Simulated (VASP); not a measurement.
# Mg3Sb2 (P-3m1) in VASP: notebook

Mg3Sb2 is run at these levels: PBEsol; tasks: single point.

All numbers are computed with VASP 6.6.1; they aren't measurements. Logs are shortened: lines on timing, memory, paths and dates and some standing lists are left out, and cuts for length are marked.

## 1. The cell of the first run

It takes space group P-3m1 (No. 164, trigonal). The conventional cell has a = 4.488 Å, b = 4.488 Å, c = 7.096 Å, α = 90.00°, β = 90.00°, γ = 120.00°. Within 3.6 Å of Sb (site symmetry 3m) lie 7 Mg at 2.76 to 3.08 Å. Within 4.1 Å of Mg (site symmetry -3m) lie 6 Sb at 3.08 Å and 6 Mg at 3.69 Å. Within 3.6 Å of Mg (site symmetry 3m) lie 4 Sb at 2.76 to 2.80 Å and 3 Mg at 3.18 Å.

## 2. Single point, PBEsol (volume scaled by 0.94)

The input, INCAR:

```
ALGO     = Normal         # electronic algorithm
EDIFF    = 1E-6           # SCF threshold, eV
ENCUT    = 600            # plane-wave cutoff, eV
GGA      = PS             # functional
GGA_COMPAT= F            
ISIF     = 2              # what is computed and relaxed
ISMEAR   = -1             # smearing method
LASPH    = T              # aspherical terms in the spheres
LCHARG   = F              # write CHGCAR
LREAL    = F              # projectors in reciprocal space
LWAVE    = F              # write WAVECAR
NBANDS   = 16             # bands
NELM     = 120            # most SCF steps
PREC     = Accurate       # precision mode
SIGMA    = 0.05           # smearing width, eV
```

The input, KPOINTS:

```
k-points
0
Gamma
  7 7 4
```

The input, POSCAR:

```
Mg3Sb2
1.0
    4.4884635501      0.0000000000      0.0000000000
   -2.2442317751      3.8871234583      0.0000000000
    0.0000000000      0.0000000000      7.0961217715
Sb Mg
2 3
Direct
    0.6666666667      0.3333333333      0.7650000000
    0.3333333333      0.6666666667      0.2350000000
    0.0000000000      0.0000000000      0.0000000000
    0.6666666667      0.3333333333      0.3700000000
    0.3333333333      0.6666666667      0.6300000000
```

Potentials or basis: VASP PAW PBE potentials, release 64 (Sb, Mg).

Run with:

```sh
> cat potpaw_PBE.64/Sb/POTCAR potpaw_PBE.64/Mg/POTCAR > POTCAR
> mpirun -np 1 vasp_std > vasp.out
```

OUTCAR:

```text
EDIFF = 1E-6
   ENCUT = 600
   GGA = PS
   ISIF = 2
   ISMEAR = -1
   LASPH = T
   LREAL = F
   NELM = 120
   PREC = Accurate

 ion  position               nearest neighbor table
   1  0.667  0.333  0.765-   5 2.76   5 2.76   5 2.76   4 2.80   3 3.08   3 3.08   3 3.08
   2  0.333  0.667  0.235-   4 2.76   4 2.76   4 2.76   5 2.80   3 3.08   3 3.08   3 3.08
   3  0.000  0.000  0.000-   1 3.08   2 3.08   2 3.08   1 3.08   1 3.08   2 3.08
   4  0.667  0.333  0.370-   2 2.76   2 2.76   2 2.76   1 2.80   5 3.18   5 3.18   5 3.18
   5  0.333  0.667  0.630-   1 2.76   1 2.76   1 2.76   2 2.80   4 3.18   4 3.18   4 3.18

  LATTYP: Found a hexagonal cell.
 ALAT       =     4.4884635501
 C/A-ratio  =     1.5809690092

  Lattice vectors:

 A1 = (   4.4884635501,   0.0000000000,   0.0000000000)
 A2 = (  -2.2442317751,   3.8871234583,   0.0000000000)
 A3 = (   0.0000000000,   0.0000000000,   7.0961217715)

Analysis of symmetry for initial positions (statically):
=====================================================================
 Subroutine PRICEL returns:
 Original cell was already a primitive cell.

 Routine SETGRP: Setting up the symmetry group for a
 hexagonal supercell.

 Subroutine GETGRP returns: Found 12 space group operations
 (whereof 12 operations were pure point group operations)
 out of a pool of 24 trial point group operations.

The static configuration has the point symmetry D_3d.

Analysis of symmetry for dynamics (positions and initial velocities):
=====================================================================
 Subroutine PRICEL returns:
 Original cell was already a primitive cell.

 Routine SETGRP: Setting up the symmetry group for a
 hexagonal supercell.

 Subroutine GETGRP returns: Found 12 space group operations
 (whereof 12 operations were pure point group operations)
 out of a pool of 24 trial point group operations.

The dynamic configuration has the point symmetry D_3d.

 Subroutine INISYM returns: Found 12 space group operations
 (whereof 12 operations are pure point group operations),
 and found     1 'primitive' translations

----------------------------------------------------------------------------------------

                                     Primitive cell

  volume of cell :     123.8075

  direct lattice vectors                    reciprocal lattice vectors
     4.488463550  0.000000000  0.000000000     0.222793388  0.128629822  0.000000000
    -2.244231775  3.887123458  0.000000000     0.000000000  0.257259645  0.000000000
     0.000000000  0.000000000  7.096121772     0.000000000  0.000000000  0.140922046

  length of vectors
     4.488463550  4.488463550  7.096121772     0.257259645  0.257259645  0.140922046

  position of ions in fractional coordinates (direct lattice)
     0.666666667  0.333333333  0.765000000
     0.333333333  0.666666667  0.235000000
     0.000000000  0.000000000  0.000000000
     0.666666667  0.333333333  0.370000000
     0.333333333  0.666666667  0.630000000

  ion indices of the primitive-cell ions
   primitive index   ion index
                 1           1
                 2           2
                 3           3
                 4           4
                 5           5

----------------------------------------------------------------------------------------

 KPOINTS: k-points

Automatic generation of k-mesh.
 Grid dimensions read from file:
 generate k-points for:    7    7    4

 Generating k-lattice:

  Cartesian coordinates                     Fractional coordinates (reciprocal lattice)
     0.031827627  0.018375689  0.000000000     0.142857143 -0.000000000  0.000000000
     0.000000000  0.036751378  0.000000000     0.000000000  0.142857143  0.000000000
     0.000000000  0.000000000  0.035230512     0.000000000  0.000000000  0.250000000

  Length of vectors
     0.036751378  0.036751378  0.035230512

  Shift w.r.t. Gamma in fractional coordinates (k-lattice)
     0.000000000  0.000000000  0.000000000

 Subroutine IBZKPT returns following result:
 ===========================================

 Found     28 irreducible k-points:

 Following reciprocal coordinates:
            Coordinates               Weight
  0.000000  0.000000  0.000000      1.000000
  0.142857  0.000000  0.000000      6.000000
  0.285714  0.000000  0.000000      6.000000
  0.428571  0.000000  0.000000      6.000000
  0.142857  0.142857  0.000000      6.000000
  0.285714  0.142857  0.000000     12.000000
[... 16 lines left out ...]
  0.285714  0.000000  0.500000      6.000000
  0.428571  0.000000  0.500000      6.000000
 [... further k-points ...]
   k-points           NKPTS =     28   k-points in BZ     NKDIM =     28   number of bands    NBANDS=     16
   number of dos      NEDOS =    301   number of ions     NIONS =      5
   total plane-waves  NPLWV =  77760
   dimension x,y,z NGX =    36 NGY =   36 NGZ =   60
   dimension x,y,z NGXF=    72 NGYF=   72 NGZF=  120
   ions per type =               2   3
[... 63 lines left out ...]
 fundamental gap:      0.3659294524
 Fermi energy:         4.9046470379

 k-point     1 :       0.0000    0.0000    0.0000
  band No.  band energies     occupation
      1      -5.7817      2.00000
      2      -4.4297      2.00000
      3      -0.3571      2.00000
      4       3.6619      2.00000
      5       3.6619      2.00000
      6       4.4324      1.99984
[... 8 lines left out ...]
     15       9.0178      0.00000
     16       9.8960      0.00000

 k-point     2 :       0.1429    0.0000    0.0000
  band No.  band energies     occupation
      1      -5.6321      2.00000
      2      -4.3406      2.00000
      3      -0.1734      2.00000
      4       2.4983      2.00000
      5       3.2902      2.00000
      6       3.3592      2.00000
[... 8 lines left out ...]
     15       8.9548      0.00000
     16       9.4147      0.00000

 k-point     3 :       0.2857    0.0000    0.0000
  band No.  band energies     occupation
      1      -5.2190      2.00000
      2      -4.1503      2.00000
      3       0.3469      2.00000
      4       0.9945      2.00000
      5       1.9578      2.00000
      6       2.7574      2.00000
[... 8 lines left out ...]
     15       9.8673      0.00000
     16       9.9300      0.00000

 k-point     4 :       0.4286    0.0000    0.0000
  band No.  band energies     occupation
      1      -4.7085      2.00000
      2      -4.0937      2.00000
      3       0.0662      2.00000
      4       1.0149      2.00000
      5       1.1740      2.00000
      6       2.4459      2.00000
[... 8 lines left out ...]
     15      11.0739      0.00000
     16      11.4075      0.00000

 k-point     5 :       0.1429    0.1429    0.0000
  band No.  band energies     occupation
      1      -5.3493      2.00000
      2      -4.1984      2.00000
      3       0.1840      2.00000
      4       1.6263      2.00000
      5       1.8975      2.00000
      6       3.0702      2.00000
[... 8 lines left out ...]
     15       9.6714      0.00000
     16      10.3334      0.00000

 k-point     6 :       0.2857    0.1429    0.0000
  band No.  band energies     occupation
      1      -4.8679      2.00000
      2      -4.0689      2.00000
      3       0.4963      2.00000
      4       0.9081      2.00000
      5       1.1947      2.00000
      6       2.1565      2.00000
[... 8 lines left out ...]
     15      10.4485      0.00000
     16      11.0067      0.00000
[... 267 lines left out ...]
 k-point    21 :       0.0000    0.0000    0.5000
  band No.  band energies     occupation
      1      -5.2502      2.00000
      2      -5.2326      2.00000
      3       1.6556      2.00000
      4       1.6655      2.00000
      5       3.9541      2.00000
      6       3.9541      2.00000
[... 8 lines left out ...]
     15       8.9481      0.00000
     16       9.4864      0.00000

 k-point    22 :       0.1429    0.0000    0.5000
  band No.  band energies     occupation
      1      -5.1153      2.00000
      2      -5.1026      2.00000
      3       1.5262      2.00000
      4       1.6274      2.00000
      5       3.1843      2.00000
      6       3.2867      2.00000
[... 8 lines left out ...]
     15       9.5934      0.00000
     16       9.8865      0.00000

 k-point    23 :       0.2857    0.0000    0.5000
  band No.  band energies     occupation
      1      -4.7665      2.00000
      2      -4.7570      2.00000
      3       0.7104      2.00000
      4       0.9545      2.00000
      5       2.6892      2.00000
      6       3.0123      2.00000
[... 8 lines left out ...]
     15      10.3011      0.00000
     16      10.4827      0.00000

 k-point    24 :       0.4286    0.0000    0.5000
  band No.  band energies     occupation
      1      -4.4209      2.00000
      2      -4.3881      2.00000
      3      -0.1475      2.00000
      4       0.0926      2.00000
      5       2.9886      2.00000
      6       3.0001      2.00000
[... 8 lines left out ...]
     15      10.8087      0.00000
     16      11.0512      0.00000

 [... further k-points ...]
[... 5 lines left out ...]
  --------------------------------------------------------------------------------------
  -------------------------------------------------------------------------------------
  Total        1.9988975      1.9988975      2.5286376     -0.0000000      0.0000000      0.0000000
  in kB       25.8674735     25.8674735     32.7227718     -0.0000000      0.0000000      0.0000000
  external PRESSURE =      28.1525729 kB  Pullay stress =       0.0000000 kB

 VOLUME and BASIS-vectors are now :
 -----------------------------------------------------------------------------
  energy-cutoff  :      600.00
  volume of cell :      123.81
      direct lattice vectors                 reciprocal lattice vectors
     4.488463550  0.000000000  0.000000000     0.222793388  0.128629822  0.000000000
    -2.244231775  3.887123458  0.000000000     0.000000000  0.257259645  0.000000000
     0.000000000  0.000000000  7.096121772     0.000000000  0.000000000  0.140922046

 POSITION                                       TOTAL-FORCE (eV/Angst)
 -----------------------------------------------------------------------------------
      2.24423      1.29571      5.42853         0.000000     -0.000000      0.705822
     -0.00000      2.59142      1.66759        -0.000000      0.000000     -0.705822
      0.00000      0.00000      0.00000        -0.000000      0.000000      0.000000
      2.24423      1.29571      2.62557        -0.000000      0.000000     -0.193200
     -0.00000      2.59142      4.47056        -0.000000     -0.000000      0.193200
 -----------------------------------------------------------------------------------
    total drift:                                0.000000      0.000000      0.000000

  FREE ENERGIE OF THE ION-ELECTRON SYSTEM (eV)
  ---------------------------------------------------
  free  energy   TOTEN  =       -16.0575417258 eV

  energy  without entropy=      -16.0571428693  energy(sigma->0) =      -16.05734230
```

Wall time 57 s (1 thread of Intel Xeon Platinum 8175M at 2.50GHz (Skylake/Cascade Lake), shared host); peak memory 0.29 GiB.

What came out:

| Property | Result |
| --- | --- |
| Free energy | -16.0575 eV |
| Pressure | 2.8 GPa |
| Largest force | 0.706 eV/Å |
| Band gap on the k mesh | 0.37 eV, indirect (least direct gap 1.44 eV) |

Forces in eV/Å, atoms in the order of the input:
```
Sb   0.000  0.000  0.706
Sb   0.000  0.000 -0.706
Mg   0.000  0.000  0.000
Mg   0.000  0.000 -0.193
Mg   0.000  0.000  0.193
```

Levels at points of the mesh, in eV from the valence-band top:
```tsv
k point	band 4	band 5	band 6	band 7	band 8	band 9	band 10	band 11	band 12	band 13
(0.00, 0.00, 0.00)	-1.11	-1.11	-0.34	-0.34	0.00	1.45	1.46	3.17	3.17	4.09
(0.00, 0.00, 0.50)	-3.11	-0.82	-0.82	-0.66	-0.66	1.93	2.16	2.86	2.86	3.56
```

Caveat: the PAW data sets were made with another functional, which shifts forces and pressure a little; spin-orbit coupling is left out, which moves the levels of the heavy elements.

## 3. Single point, PBEsol (volume scaled by 0.96)

The input, INCAR:

```
SYSTEM = Mg3Sb2
  PREC = Accurate
  ENCUT = 600
  EDIFF = 1E-6
  ISMEAR = -1
  SIGMA = 0.05
  LREAL = .FALSE.
  LASPH = .TRUE.
  NELM = 120
  ALGO = Normal
  ISIF = 2
  LWAVE = .FALSE.
  LCHARG = .FALSE.
  GGA = PS
  NBANDS = 16
  GGA_COMPAT = .FALSE.
```

The input, KPOINTS:

```
Automatic mesh
0
G
  7 7 4
  0 0 0
```

Changes to POSCAR since step 2:

```diff
@@ -2,5 +2,5 @@
 1.0
-    4.4884635501      0.0000000000      0.0000000000
-   -2.2442317751      3.8871234583      0.0000000000
-    0.0000000000      0.0000000000      7.0961217715
+    4.5200734898      0.0000000000      0.0000000000
+   -2.2600367449      3.9144984691      0.0000000000
+    0.0000000000      0.0000000000      7.1460961066
 Sb Mg
```

Potentials or basis: VASP PAW PBE potentials, release 64 (Sb, Mg).

Run with:

```sh
> cat potpaw_PBE.64/Sb/POTCAR potpaw_PBE.64/Mg/POTCAR > POTCAR
> mpirun -np 1 vasp_std > vasp.out
```

Wall time 56 s (1 thread of Intel Xeon Platinum 8175M at 2.50GHz (Skylake/Cascade Lake), shared host); peak memory 0.29 GiB.

The run converged. Its results:

- Free energy: -16.0940 eV
- Pressure: 1.6 GPa
- Largest force: 0.623 eV/Å
- Band gap on the k mesh: 0.38 eV, indirect (least direct gap 1.34 eV)

Forces in eV/Å, atoms in the order of the input:
```
Sb   0.000  0.000  0.623
Sb   0.000  0.000 -0.623
Mg   0.000  0.000  0.000
Mg   0.000  0.000 -0.182
Mg   0.000  0.000  0.182
```

Stress tensor (GPa, compression positive):
```
1.41 0.00 0.00
0.00 1.41 0.00
0.00 0.00 2.09
```

Levels at points of the mesh, in eV from the valence-band top:
```tsv
k point	band 4	band 5	band 6	band 7	band 8	band 9	band 10	band 11	band 12	band 13
(0.00, 0.00, 0.00)	-1.08	-1.08	-0.33	-0.33	0.00	1.34	1.40	3.16	3.16	4.08
(0.00, 0.00, 0.50)	-3.05	-0.80	-0.80	-0.64	-0.64	1.89	2.08	2.85	2.85	3.56
```

Caveat: the PAW data sets were made with another functional, which shifts forces and pressure a little; spin-orbit coupling is left out, which moves the levels of the heavy elements.

## 4. Single point, PBEsol (volume scaled by 0.98)

The input, INCAR:

```
ALGO = Normal ; EDIFF = 1E-6
ENCUT = 600 ; GGA = PS
GGA_COMPAT = False ; ISIF = 2
ISMEAR = -1 ; LASPH = True
LCHARG = False ; LREAL = False
LWAVE = False ; NBANDS = 16
NELM = 120 ; PREC = Accurate
SIGMA = 0.05
```

The input, KPOINTS:

```
k-points
0
Gamma
  7 7 4
```

Changes to POSCAR since step 3:

```diff
@@ -2,5 +2,5 @@
 1.0
-    4.5200734898      0.0000000000      0.0000000000
-   -2.2600367449      3.9144984691      0.0000000000
-    0.0000000000      0.0000000000      7.1460961066
+    4.5512473956      0.0000000000      0.0000000000
+   -2.2756236978      3.9414958634      0.0000000000
+    0.0000000000      0.0000000000      7.1953810854
 Sb Mg
```

Run with:

```sh
> cat potpaw_PBE.64/Sb/POTCAR potpaw_PBE.64/Mg/POTCAR > POTCAR
> mpirun -np 1 vasp_std > vasp.out
```

It took 56 s on 1 thread of Intel Xeon Platinum 8175M at 2.50GHz (Skylake/Cascade Lake), shared host; peak memory 0.29 GiB.

Results (log left out):

```yaml
Free_energy: -16.1121 eV
Pressure: 0.6 GPa
Largest_force: 0.546 eV/Å
Band_gap_on_the_k_mesh: 0.37 eV, indirect (least direct gap 1.23 eV)
```

Forces on the atoms (eV/Å):
```
Sb   0.000  0.000  0.546
Sb   0.000  0.000 -0.546
Mg   0.000  0.000  0.000
Mg   0.000  0.000 -0.172
Mg   0.000  0.000  0.172
```

Stress tensor (GPa, compression positive):
```
0.35 0.00 0.00
0.00 0.35 0.00
0.00 0.00 1.03
```

Levels at points of the mesh, in eV from the valence-band top:
```csv
k point,band 6,band 7,band 8,band 9,band 10,band 11
"(0.00, 0.00, 0.00)",-0.32,-0.32,0.00,1.23,1.35,3.14
"(0.00, 0.00, 0.50)",-0.78,-0.62,-0.62,1.85,2.01,2.84
```

Caveat: the PAW data sets were made with another functional, which shifts forces and pressure a little; spin-orbit coupling is left out, which moves the levels of the heavy elements. A k mesh can miss the band edges.

## 5. Single point, PBEsol (volume scaled by 1.02)

The input, INCAR:

```
  PREC = Accurate
  ENCUT = 600
  EDIFF = 1E-6
  ISMEAR = -1
  SIGMA = 0.05
  LREAL = False
  LASPH = True
  NELM = 120
  ALGO = Normal
  ISIF = 2
  LWAVE = False
  LCHARG = True
  GGA = PS
  LELF = True
  LVHAR = True
  NBANDS = 16
  GGA_COMPAT = False
```

The input, KPOINTS:

```
Automatic mesh
0
Gamma
  7 7 4
```

Changes to POSCAR since step 4:

```diff
@@ -2,5 +2,5 @@
 1.0
-    4.5512473956      0.0000000000      0.0000000000
-   -2.2756236978      3.9414958634      0.0000000000
-    0.0000000000      0.0000000000      7.1953810854
+    4.6123452552      0.0000000000      0.0000000000
+   -2.3061726276      3.9944081620      0.0000000000
+    0.0000000000      0.0000000000      7.2919749081
 Sb Mg
```

Run with:

```sh
> cat potpaw_PBE.64/Sb/POTCAR potpaw_PBE.64/Mg/POTCAR > POTCAR
> mpirun -np 1 vasp_std > vasp.out
```

Wall time 72 s (1 thread of Intel Xeon Platinum 8175M at 2.50GHz (Skylake/Cascade Lake), shared host); peak memory 0.32 GiB.

Results (log left out):

```yaml
Free_energy: -16.1003 eV
Pressure: -1.2 GPa
Largest_force: 0.408 eV/Å
Band_gap_on_the_k_mesh: 0.32 eV, indirect (least direct gap 1.01 eV)
```

Forces in eV/Å, atoms in the order of the input:
```
Sb   0.000  0.000  0.408
Sb   0.000  0.000 -0.408
Mg   0.000  0.000  0.000
Mg   0.000  0.000 -0.153
Mg   0.000  0.000  0.153
```

Stress tensor (GPa, compression positive):
```
-1.46  0.00  0.00
 0.00 -1.46  0.00
 0.00  0.00 -0.79
```

Levels at points of the mesh, in eV from the valence-band top:
```tsv
k point	band 6	band 7	band 8	band 9	band 10	band 11
(0.00, 0.00, 0.00)	-0.31	-0.31	0.00	1.01	1.26	3.12
(0.00, 0.00, 0.50)	-0.75	-0.58	-0.58	1.78	1.86	2.82
```

Caveat: the PAW data sets were made with another functional, which shifts forces and pressure a little; spin-orbit coupling is left out, which moves the levels of the heavy elements.

## 6. The runs side by side

| cell | gap on the mesh (eV) | pressure (GPa) | largest force (eV/Å) |
| --- | --- | --- | --- |
| a = 4.488, b = 4.488, c = 7.096 Å, angles 90.0, 90.0, 120.0°, 5 atoms | 0.37 | 2.8 | 0.71 |
| a = 4.520, b = 4.520, c = 7.146 Å, angles 90.0, 90.0, 120.0°, 5 atoms | 0.38 | 1.6 | 0.62 |
| a = 4.551, b = 4.551, c = 7.195 Å, angles 90.0, 90.0, 120.0°, 5 atoms | 0.37 | 0.6 | 0.55 |
| a = 4.612, b = 4.612, c = 7.292 Å, angles 90.0, 90.0, 120.0°, 5 atoms | 0.32 | -1.2 | 0.41 |

Alike in all rows: task single point; level PBEsol; potentials or basis VASP PAW PBE potentials, release 64 (Sb, Mg); no spin polarisation; k mesh 7 × 7 × 4; cutoff (eV) 600; smearing fermi-dirac 0.05 eV.

Caveats: the PAW data sets were made with another functional, which shifts forces and pressure a little; spin-orbit coupling is left out, which moves the levels of the heavy elements.

Absolute energies hang on the potentials; compare differences alone.
